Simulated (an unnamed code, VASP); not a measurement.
# One calculation of Zr3NbTe2, two programs

```
Zr Nb Te
1.0
     5.14965    0.00000    0.00000
     0.00000    5.14965    0.00000
     0.00000    0.00000    7.77172
Zr Nb Te
3 1 2
Cartesian
  0.0000 0.0000 5.1583
  0.0000 0.0000 2.6134
  2.5748 2.5748 3.8859
  0.0000 0.0000 0.0000
  0.0000 2.5748 0.0000
  2.5748 0.0000 0.0000
```

Alike in both runs: functional PBE; k mesh 4 × 4 × 4; occupations gaussian, width 0.1 eV; no spin polarisation.

The unnamed code relaxed the structure, and its values are those at the end. VASP's run is a single point on that final structure, the one shown.

|  | VASP | unnamed code |
| --- | --- | --- |
| version | VASP 6.6.1 | unnamed code |
| potentials or method | VASP PAW PBE potentials, release 64 (Zr_sv, Nb_sv, Te) | scalar-relativistic, plane waves, PAW |
| plane-wave cutoff (eV) | 520 | 420 |
| valence electrons in the cell | 61 | 81 |

VASP gave:

- gap on the k mesh at the Fermi level (eV): none
- pressure (GPa): 0.1
- rms of the force components (eV/Å): 0.006

Question: Estimate the unnamed code's values.

Answer: gap on the k mesh at the Fermi level (eV): none; pressure (GPa): 0.1; rms of the force components (eV/Å): 0.000.

A gap of «none» marks a metal or a gap that the smearing closes. VASP's potentials hold 61 valence electrons a cell and the unnamed code's 81, so a difference there can come from the potentials and not from the codes.

Spin-orbit coupling is off throughout.

Time and hardware:

|  | unnamed code | VASP |
| --- | --- | --- |
| wall time | 64 s | not given |
| run on | 1 thread | 1 core |
| processor | Intel Xeon 6975P-C (Granite Rapids) | AMD EPYC 9R45 (Zen 5) |
| launch command | `dft run input.yaml --threads 1 --pin off --max-ram 2560MiB --backend cpu --events-out ev --progress --plain --runs-dir out` | `mpirun -np 1 vasp_std > vasp.out` |

Each time is that of a single run on a shared host, so it is rough. The unnamed code's time covers its whole relaxation, of 9 steps. The unnamed code was a development build.
